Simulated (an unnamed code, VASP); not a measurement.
Cu: VASP beside the unnamed code

File INCAR:

```
ALGO     = Normal         # electronic algorithm
EDIFF    = 1E-7           # SCF threshold, eV
EDIFFG   = -0.002         # ionic threshold
ENCUT    = 600            # plane-wave cutoff, eV
GGA      = CA             # functional
GGA_COMPAT= F            
IBRION   = 2              # ionic algorithm
ISIF     = 3              # what is computed and relaxed
ISMEAR   = 0              # smearing method
LASPH    = T              # aspherical terms in the spheres
LCHARG   = F              # write CHGCAR
LREAL    = F              # projectors in reciprocal space
LWAVE    = F              # write WAVECAR
NELM     = 120            # most SCF steps
NELMIN   = 4            
NSW      = 100            # ionic steps
PREC     = Accurate       # precision mode
SIGMA    = 0.1            # smearing width, eV
```

Contents of KPOINTS:

```
k-points
0
Gamma
  16 16 16
```

File POSCAR:

```
Cu
1.0
   -1.3977970091      1.3977970091      1.3977970091
    1.3977970091     -1.3977970091      1.3977970091
    1.3977970091      1.3977970091     -1.3977970091
Cu
1
Direct
    0.0000000000      0.0000000000      0.0000000000
```

Input for the unnamed code:

```yaml
crystal:
  lattice:
    - [-1.3977970091, 1.3977970091, 1.3977970091]
    - [1.3977970091, -1.3977970091, 1.3977970091]
    - [1.3977970091, 1.3977970091, -1.3977970091]
  atoms:
    - { symbol: Cu, position: [0.0, 0.0, 0.0] }
basis:
  ecutwfc: 420
kpoints:
  mp_grid: { grid: [16, 16, 16] }
hamiltonian:
  xc: lda
scf:
  occupations: { method: gaussian, width: 0.1 }
output:
  forces: true
  stress: true
  eigenvalues: true
  write_density: true
  write_potential: true
  elf: true
  volumetric_format: npy
relax:
  adjacent_minimum: "off"
  f_tol: 0.002
  max_steps: 80
  cell: { stress_tol: 0.02 }
```

Alike in both runs: task relaxation of cell and atoms; functional LDA; k mesh 16 × 16 × 16; occupations gaussian, width 0.1 eV; no spin polarisation.

|  | VASP | unnamed code |
| --- | --- | --- |
| version | VASP 6.6.1 | unnamed code |
| potentials or method | VASP PAW LDA potentials, release 64 (Cu) | scalar-relativistic, plane waves, PAW |
| plane-wave cutoff (eV) | 600 | 420 |
| valence electrons in the cell | 11 | 19 |

The unnamed code gave:

- gap on the k mesh at the Fermi level, each at its own relaxed structure (eV): none
- relaxed volume (Å³/atom): 10.93
- relaxed length of the cell vector where the two differ most in proportion (Å): 2.421

Task: Estimate VASP's values.

Result: gap on the k mesh at the Fermi level, each at its own relaxed structure (eV): none; relaxed volume (Å³/atom): 10.98; relaxed length of the cell vector where the two differ most in proportion (Å): 2.425.

LDA's correlation is that of Perdew and Zunger in VASP and of Perdew and Wang (1992) in the unnamed code. A gap of «none» marks a metal or a gap that the smearing closes. VASP's potentials hold 11 valence electrons a cell and the unnamed code's 19, so a difference there can come from the potentials and not from the codes.

Time and hardware:

|  | VASP | unnamed code |
| --- | --- | --- |
| wall time | not given | 1.3 s |
| run on | 1 core | 4 threads |
| processor | Intel Xeon 8481C | Intel Xeon 6975P-C (Granite Rapids) |
| launch command | `mpirun -np 1 vasp_std > vasp.out` | `dft run input.yaml --threads 4 --pin off --max-ram 10240MiB --backend cpu --events-out ev --progress --plain --runs-dir out` |

Each run was timed once on a shared host, so it is rough. The unnamed code's time covers its whole relaxation, of 4 steps. The unnamed code was a development build.
